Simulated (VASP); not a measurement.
**Ti3O4: single point with PBE**

Ti3O4:

```
Ti O
1.0
     5.51141    0.00000    0.00000
    -2.75571    4.77302    0.00000
     0.00000    0.00000    3.66639
Ti O
3 4
Direct
  0.50000 0.00000 0.00000
  0.00000 0.50000 0.00000
  0.50000 0.50000 0.00000
  0.50000 0.00000 0.50000
  0.00000 0.50000 0.50000
  0.50000 0.50000 0.50000
  0.00000 0.00000 0.00000
```

The cell was built from a structure type or drawn by symmetry, and may not be a known phase.

```json
{"Program": "VASP 6.6.1", "Task": "single point", "Functional": "PBE", "Potentials or basis": "VASP PAW PBE potentials, release 64 (Ti_sv, O)", "Cutoff": "600 eV", "k mesh": "12 × 12 × 10", "Occupations": "gaussian, width 0.1 eV", "Spin": "no spin polarisation"}
```

| Quantity | Value |
| --- | --- |
| Pressure | 0.1 GPa |
| Band gap on the k mesh | zero (bands 30 and 31 overlap by 1.07 eV) |

Stress tensor (GPa, compression positive):
```
-0.29  0.00  0.00
 0.00 -0.29  0.00
 0.00  0.00  0.89
```

Levels at points of the mesh, in eV from the Fermi level:
| k point | band 28 | band 29 | band 30 | band 31 | band 32 | band 33 |
| --- | --- | --- | --- | --- | --- | --- |
| (0.00, 0.00, 0.00) | -0.75 | -0.68 | -0.68 | -0.11 | 0.00 | 0.50 |
| (0.50, 0.00, 0.00) | -0.92 | -0.32 | 0.51 | 0.60 | 0.88 | 1.07 |
| (0.00, 0.00, 0.50) | -1.65 | -0.74 | -0.55 | -0.55 | 0.83 | 2.41 |
| (0.50, 0.00, 0.50) | -1.18 | -0.36 | 0.19 | 0.31 | 0.86 | 1.90 |

Run time: 21 min on 1 thread of Intel Xeon 8259CL, on a shared host, peak memory 0.53 GiB.

Caveat: semilocal functionals often make such compounds metallic where correlation or magnetic order opens a gap, which also shifts bond lengths.
